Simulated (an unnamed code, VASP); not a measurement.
**Two plane-wave programs on ZnGeO3**

```
CELL_PARAMETERS angstrom
2.51463 1.45182 4.36338
-2.51463 1.45182 4.36338
0.00000 -2.90364 4.36338
ATOMIC_POSITIONS crystal
Zn 0.74769 0.74769 0.74769
Zn 0.24769 0.24769 0.24769
Ge 0.50038 0.50038 0.50038
Ge 0.00038 0.00038 0.00038
O 0.87014 0.25283 0.63155
O 0.63155 0.87014 0.25283
O 0.25283 0.63155 0.87014
O 0.37014 0.13155 0.75283
O 0.75283 0.37014 0.13155
O 0.13155 0.75283 0.37014
```

Change from the starting cell: polar distortion scaled by 0.10.

Alike in both runs: task single point; functional LDA; k mesh 9 × 9 × 9; no spin polarisation.

|  | VASP | unnamed code |
| --- | --- | --- |
| version | VASP 6.6.1 | unnamed code |
| potentials or method | VASP PAW LDA potentials, release 64 (Zn, Ge_d, O), cutoff 600 eV | scalar-relativistic, plane waves, PAW |
| occupations | gaussian, width 0.01 eV | fixed |
| valence electrons in the cell | 88 | 88 |

The unnamed code gave:

```
gap on the k mesh at the Fermi level (eV)                     : 1.70
least direct gap on the mesh (eV)                             : 1.70
pressure (GPa)                                                : -7.4
traceless stress, the component that is largest in VASP (GPa) : -1.28
rms of the force components (eV/Å)                            : 0.025
```

Q: Which values does VASP return?

A: gap on the k mesh at the Fermi level (eV): 1.72; least direct gap on the mesh (eV): 1.72; pressure (GPa): -6.2; traceless stress, the component that is largest in VASP (GPa): -1.78; rms of the force components (eV/Å): 0.020.

LDA's correlation is that of Perdew and Zunger in VASP and of Perdew and Wang (1992) in the unnamed code. Atom by atom the forces differ by 0.016 eV/Å (rms over components).

Run times:

|  | VASP | unnamed code |
| --- | --- | --- |
| wall time | not given | 9.4 s |
| run on | 1 core | 8 threads |
| processor | AMD EPYC 9R45 (Zen 5) | AMD EPYC 9R45 (Zen 5) |
| launch command | `mpirun -np 1 vasp_std > vasp.out` | `dft run input.yaml --threads 8 --pin off --max-ram 22528MiB --backend cpu --events-out ev --progress --plain --runs-dir out` |

Each time is that of a single run on a shared host, so it is rough. A run may also have computed things that aren't shown. The unnamed code was a development build.
